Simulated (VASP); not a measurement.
Crystal: CrSiS.

```
Cr Si S
1.0
     2.87618    0.00000    0.00000
     0.00000    2.87618    0.00000
     0.00000    0.00000    4.96643
Cr Si S
1 1 1
Direct
  0.50000 0.50000 0.27689
  0.00000 0.00000 0.99257
  0.00000 0.00000 0.53680
```

The cell was generated, and may not be a known phase.

- Program: VASP 6.6.1
- Task: relaxation of cell and atoms
- Functional: PBE
- Potentials or basis: VASP PAW PBE potentials, release 64 (Cr_pv, Si, S)
- Cutoff: 600 eV
- k mesh: 12 × 12 × 8
- Occupations: gaussian, width 0.1 eV
- Spin: no spin polarisation

At the start: pressure -0.2 GPa; volume 13.69 Å³/atom.

Question: How do energy, volume and symmetry change on relaxing?

Answer: Over 6 steps the energy falls by 2.1 meV/atom and the volume is 13.68 Å³/atom (-0.1 %); space group P4mm (No. 99, to 0.1 Å) before and after.

Step by step:
```
step  energy change (eV)  largest force (eV/Å)  pressure (GPa)  volume (Å³)
   1              0.0000                0.3259           -0.16        41.08
   2             -0.0059                0.0496            0.28        41.00
   3             -0.0059                0.0602            0.24        41.01
   4             -0.0062                0.0061           -0.26        41.12
   5             -0.0062                0.0114           -0.12        41.10
   6             -0.0062                0.0062            0.00        41.05
```

Final structure:
```
Cr Si S
1.0
     2.88107    0.00000    0.00000
     0.00000    2.88107    0.00000
     0.00000    0.00000    4.94561
Cr Si S
1 1 1
Direct
  0.50000 0.50000 0.28027
  0.00000 0.00000 0.99239
  0.00000 0.00000 0.53360
```

Caveat: the run has no spin polarisation.

Timing: the PBE cell relaxation behind this (3 atoms in its input) took 6.4 min of wall time on one MPI rank of virtual AMD Turin. Command: `mpirun -np 1 vasp_std > vasp.out`. The host was shared with other jobs.
